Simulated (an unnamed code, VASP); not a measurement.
Two plane-wave programs on B3W

```
CELL_PARAMETERS angstrom
-1.53933 1.53933 3.67823
1.53933 -1.53933 3.67823
1.53933 1.53933 -3.67823
ATOMIC_POSITIONS crystal
B 0.50000 0.50000 0.00000
B 0.25000 0.75000 0.50000
B 0.75000 0.25000 0.50000
W 0.00000 0.00000 0.00000
```

Alike in both runs: task relaxation of cell and atoms; functional PBE; k mesh 20 × 20 × 20; occupations gaussian, width 0.1 eV; no spin polarisation.

|  | VASP | unnamed code |
| --- | --- | --- |
| version | VASP 6.6.1 | unnamed code |
| potentials or method | VASP PAW PBE potentials, release 64 (B, W_sv) | scalar-relativistic, plane waves, PAW |
| plane-wave cutoff (eV) | 600 | 420 |
| valence electrons in the cell | 23 | 23 |

VASP gave:

| Quantity | Value |
| --- | --- |
| gap on the k mesh at the Fermi level, each at its own relaxed structure (eV) | none |
| relaxed volume (Å³/atom) | 8.73 |
| relaxed length of the cell vector where the two differ most in proportion (Å) | 4.281 |

Which values does the unnamed code return?

gap on the k mesh at the Fermi level, each at its own relaxed structure (eV): none; relaxed volume (Å³/atom): 8.72; relaxed length of the cell vector where the two differ most in proportion (Å): 4.279.

A gap of «none» marks a metal or a gap that the smearing closes.

Neither program's run includes spin-orbit coupling.

Time and hardware:

|  | VASP | unnamed code |
| --- | --- | --- |
| wall time | not given | 97 s |
| run on | 1 core | 1 thread |
| processor | AMD EPYC 9R45 (Zen 5) | Arm Neoverse V2 |
| launch command | `mpirun -np 1 vasp_std > vasp.out` | `dft run input.yaml --threads 1 --pin off --max-ram 2560MiB --backend cpu --events-out ev --progress --plain --runs-dir out` |

Each run was timed once on a host shared with other jobs, which can slow it. The unnamed code's time covers its whole relaxation, of 5 steps. The unnamed code was a development build. These times show the scale of the cost.
